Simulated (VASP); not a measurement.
# In3GaAs4 (P6/mmm) in VASP: single point with PBE

Aim: the single point of In3GaAs4 with PBE.

Program: VASP 6.6.1. These are calculated values, not measurements. Logs are shortened: lines on timing, memory, paths and dates and some standing lists are left out, and cuts for length are marked.

**1. The cell of the first run**

Symmetry: P6/mmm, No. 191, hexagonal system. Conventional cell: a = 6.026 Å, b = 6.026 Å, c = 5.687 Å, α = 90.00°, β = 90.00°, γ = 120.00°. Within 3.7 Å of In (site symmetry mmm) lie 4 As at 2.84 to 3.01 Å and 4 In at 3.01 Å. Within 3.7 Å of Ga (site symmetry 6/mmm) lie 8 As at 2.84 to 3.01 Å. As (site symmetry mmm) has 2 In at 2.84 Å and 2 Ga at 3.01 Å and 4 As at 3.01 Å within 3.7 Å. Within 3.7 Å of As (site symmetry 6/mmm) lie 2 Ga at 2.84 Å and 6 In at 3.01 Å.

The cell was generated, and may not be a known phase.

**2. Single point, PBE**

Contents of INCAR:

```
PREC     = Accurate       # precision mode
ENCUT    = 500            # plane-wave cutoff, eV
EDIFF    = 1E-6           # SCF threshold, eV
ISMEAR   = 0              # smearing method
SIGMA    = 0.2            # smearing width, eV
LREAL    = F              # projectors in reciprocal space
LASPH    = T              # aspherical terms in the spheres
NELM     = 120            # most SCF steps
ALGO     = Normal         # electronic algorithm
ISIF     = 2              # what is computed and relaxed
LWAVE    = F              # write WAVECAR
LCHARG   = F              # write CHGCAR
GGA      = PE             # functional
NBANDS   = 46             # bands
GGA_COMPAT= F
```

Contents of KPOINTS:

```
Automatic mesh
0
Gamma
  3 3 3
```

Contents of POSCAR:

```
In3GaAs4
1.0
    6.0264239631      0.0000000029      0.0000000000
   -3.0132119841      5.2190362446      0.0000000000
    0.0000000000      0.0000000000      5.6870048572
In Ga As
3 1 4
Direct
    0.5000000000      0.0000000000      0.0000000000
    0.0000000000      0.5000000000      0.0000000000
    0.5000000000      0.5000000000      0.0000000000
    0.0000000000      0.0000000000      0.5000000000
    0.5000000000      0.0000000000      0.5000000000
    0.0000000000      0.5000000000      0.5000000000
    0.5000000000      0.5000000000      0.5000000000
    0.0000000000      0.0000000000      0.0000000000
```

Potentials or basis: VASP PAW PBE potentials, release 64 (In_d, Ga_d, As).

Launch:

```bash
> cat potpaw_PBE.64/In_d/POTCAR potpaw_PBE.64/Ga_d/POTCAR potpaw_PBE.64/As/POTCAR > POTCAR
> mpirun -np 1 vasp_std > vasp.out
```

OUTCAR:

```text
PREC = Accurate
   ENCUT = 500
   EDIFF = 1E-6
   ISMEAR = 0
   LREAL = F
   LASPH = T
   NELM = 120
   ISIF = 2
   GGA = PE

 ion  position               nearest neighbor table
   1  0.500  0.000  0.000-   5 2.84   5 2.84   8 3.01   8 3.01   2 3.01   2 3.01   3 3.01   3 3.01

   2  0.000  0.500  0.000-   6 2.84   6 2.84   3 3.01   3 3.01   1 3.01   1 3.01   8 3.01   8 3.01

   3  0.500  0.500  0.000-   7 2.84   7 2.84   2 3.01   2 3.01   8 3.01   8 3.01   1 3.01   1 3.01

   4  0.000  0.000  0.500-   8 2.84   8 2.84
   5  0.500  0.000  0.500-   1 2.84   1 2.84
   6  0.000  0.500  0.500-   2 2.84   2 2.84
   7  0.500  0.500  0.500-   3 2.84   3 2.84
   8  0.000  0.000  0.000-   4 2.84   4 2.84   1 3.01   1 3.01   3 3.01   3 3.01   2 3.01   2 3.01

  LATTYP: Found a hexagonal cell.
 ALAT       =     6.0264239631
 C/A-ratio  =     0.9436781899

  Lattice vectors:

 A1 = (   6.0264239631,   0.0000000029,   0.0000000000)
 A2 = (  -3.0132119841,   5.2190362446,   0.0000000000)
 A3 = (   0.0000000000,   0.0000000000,   5.6870048572)

Analysis of symmetry for initial positions (statically):
=====================================================================
 Subroutine PRICEL returns:
 Original cell was already a primitive cell.

 Routine SETGRP: Setting up the symmetry group for a
 hexagonal supercell.

 Subroutine GETGRP returns: Found 24 space group operations
 (whereof 24 operations were pure point group operations)
 out of a pool of 24 trial point group operations.

The static configuration has the point symmetry D_6h.

Analysis of symmetry for dynamics (positions and initial velocities):
=====================================================================
 Subroutine PRICEL returns:
 Original cell was already a primitive cell.

 Routine SETGRP: Setting up the symmetry group for a
 hexagonal supercell.

 Subroutine GETGRP returns: Found 24 space group operations
 (whereof 24 operations were pure point group operations)
 out of a pool of 24 trial point group operations.

The dynamic configuration has the point symmetry D_6h.

 Subroutine INISYM returns: Found 24 space group operations
 (whereof 24 operations are pure point group operations),
 and found     1 'primitive' translations

----------------------------------------------------------------------------------------

[... 90 lines left out ...]
   NFREE  =      0    steps in history (QN), initial steepest desc. (CG)
   ISIF   =      2    stress and relaxation
   ISYM   =      2    0-nonsym 1-usesym 2-fastsym
   POTIM  = 0.5000    time-step for ionic-motion
   TEBEG  =    0.0;   TEEND  =   0.0 temperature during run
   PSTRESS=    0.0 pullay stress
   NELECT =      72.0000    total number of electrons
   NUPDOWN=      -1.0000    fix difference up-down
   EMIN   =  10.00;   EMAX   =-10.00  energy-range for DOS
   EFERMI =   0.00;   METHOD = LEGACY
   ISMEAR =     0;   SIGMA  =   0.20  broadening in eV -4-tet -1-fermi 0-gaus
   EFERMI_NEDOS =   21; number of points for ismear=-14 and -15
   IALGO  =     38    algorithm
   IMIX   =      4    mixing-type and parameters
     AMIX     =   0.40;   BMIX     =  1.00
     AMIX_MAG =   1.60;   BMIX_MAG =  1.00
  volume/ion in A,a.u.               =      22.36       150.88
  Fermi-wavevector in a.u.,A,eV,Ry     =   1.208763  2.284231 19.879579  1.461108
  Thomas-Fermi vector in A             =   2.344361
   LORBIT       =      0    0 simple, 1 ext, 2 COOP (PROOUT), +10 PAW based schemes
   GGA     = PE    functional components
   LHFCALC =     F    Hartree Fock is set to
   AEXX    =    0.0000 exact exchange contribution
   IVDW    =     0    specifies the selected vdW correction
   LEPSILON=     F    determine dielectric tensor
   LRPA    =     F    only Hartree local field effects (RPA)
 non-spin polarized calculation
 Gauss-broadening in eV      SIGMA  =   0.20
  energy-cutoff  :      500.00
  volume of cell :      178.87
 maximum number of plane-waves:      4563
 NGX is ok and might be reduce to    48

 number of electron      71.9999993 magnetization

 Free energy of the ion-electron system (eV)
  ---------------------------------------------------
  ext. energy  EPLUGINS =         0.00000000
  ---------------------------------------------------
  free energy    TOTEN  =       -28.35275634 eV

  energy without entropy =      -28.22849192  energy(sigma->0) =      -28.29062413

 E-fermi :   6.3606     XC(G=0): -10.3637

 val. band max:        6.2980034674   @ k =   0.3333  -0.0000   0.0000
 cond. band min:       6.4245150295   @ k =   0.3333   0.3333   0.0000
 fundamental gap:      0.1265115622
 Fermi energy:         6.3606014695

 k-point     1 :       0.0000    0.0000    0.0000
  band No.  band energies     occupation
      1      -8.7261      2.00000
      2      -8.6833      2.00000
      3      -8.6601      2.00000
      4      -8.6601      2.00000
      5      -8.6127      2.00000
      6      -8.6127      2.00000
[... 283 lines left out ...]
     45       9.8965      0.00000
     46      10.5784      0.00000

------------------------ aborting loop because EDIFF is reached ----------------------------------------

  FORCE on cell =-STRESS in cart. coord.  units (eV):
  Direction    XX          YY          ZZ          XY          YZ          ZX
  --------------------------------------------------------------------------------------
  -------------------------------------------------------------------------------------
  Total        0.2204749      0.2204749      0.5804213     -0.0000000     -0.0000000      0.0000000
  in kB        1.9748593      1.9748593      5.1990060     -0.0000000     -0.0000000      0.0000000
  external PRESSURE =       3.0495748 kB  Pullay stress =       0.0000000 kB

 VOLUME and BASIS-vectors are now :
 -----------------------------------------------------------------------------
  energy-cutoff  :      500.00
  volume of cell :      178.87
      direct lattice vectors                 reciprocal lattice vectors
     6.026423963  0.000000003  0.000000000     0.165935886  0.095803129  0.000000000
    -3.013211984  5.219036245  0.000000000    -0.000000000  0.191606257  0.000000000
     0.000000000  0.000000000  5.687004857     0.000000000  0.000000000  0.175839484

 POSITION                                       TOTAL-FORCE (eV/Angst)
 -----------------------------------------------------------------------------------
      3.01321      0.00000      0.00000         0.000000      0.000000      0.000000
     -1.50661      2.60952      0.00000         0.000000      0.000000      0.000000
      1.50661      2.60952      0.00000        -0.000000      0.000000      0.000000
      0.00000      0.00000      2.84350         0.000000      0.000000      0.000000
      3.01321      0.00000      2.84350         0.000000      0.000000      0.000000
     -1.50661      2.60952      2.84350         0.000000      0.000000      0.000000
      1.50661      2.60952      2.84350         0.000000      0.000000      0.000000
      0.00000      0.00000      0.00000         0.000000      0.000000      0.000000
 -----------------------------------------------------------------------------------
    total drift:                               -0.000000      0.000000      0.000000

  FREE ENERGIE OF THE ION-ELECTRON SYSTEM (eV)
  ---------------------------------------------------
  free  energy   TOTEN  =       -28.3527563382 eV

  energy  without entropy=      -28.2284919178  energy(sigma->0) =      -28.29062413
```

OSZICAR:

```text
N       E                     dE             d eps       ncg     rms          rms(c)
DAV:   1     0.679154873815E+03    0.67915E+03   -0.32023E+04   552   0.195E+03
DAV:   2     0.707753116780E+02   -0.60838E+03   -0.59407E+03   552   0.501E+02
DAV:   3    -0.229019767295E+02   -0.93677E+02   -0.91425E+02   642   0.191E+02
DAV:   4    -0.284451585730E+02   -0.55432E+01   -0.54686E+01   688   0.448E+01
DAV:   5    -0.286339361257E+02   -0.18878E+00   -0.18813E+00   794   0.852E+00    0.696E+00
DAV:   6    -0.283737400898E+02    0.26020E+00   -0.60085E-01   730   0.839E+00    0.379E+00
DAV:   7    -0.283548996978E+02    0.18840E-01   -0.23090E-01   754   0.329E+00    0.848E-01
DAV:   8    -0.283525363495E+02    0.23633E-02   -0.23642E-02   752   0.134E+00    0.447E-01
DAV:   9    -0.283526815346E+02   -0.14519E-03   -0.34945E-03   706   0.289E-01    0.136E-01
DAV:  10    -0.283527456206E+02   -0.64086E-04   -0.40610E-04   808   0.132E-01    0.590E-02
DAV:  11    -0.283527563615E+02   -0.10741E-04   -0.77206E-05   634   0.736E-02    0.126E-02
DAV:  12    -0.283527563382E+02    0.23266E-07   -0.85082E-06   752   0.182E-02
   1 F= -.28352756E+02 E0= -.28290624E+02  d E =-.124264E+00
```

stdout:

```text
POSCAR found type information on POSCAR InGaAs
 POSCAR found :  3 types and       8 ions
 scaLAPACK will be used
 LDA part: xc-table for (Slater+PW92), standard interpolation
 POSCAR, INCAR and KPOINTS ok, starting setup
 FFT: planning ... GRIDC
 FFT: planning ... GRID_SOFT
 FFT: planning ... GRID
 WAVECAR not read
 entering main loop
```

Run time: 41 s. Hardware: 1 thread of Intel Xeon 8481C, shared host; peak memory 0.32 GiB.

Results:

```
Free energy            : -28.3528 eV
Pressure               : 0.3 GPa
Band gap on the k mesh : zero (bands 36 and 37 overlap by 2.29 eV)
```

Caveat: the k points lie up to 0.40 Å⁻¹ apart, too coarse for converged energies and pressures of a metal; spin-orbit coupling is left out, which moves the levels of the heavy elements.

The gap in the log of VASP goes by the Fermi energy; the results here count the filled bands.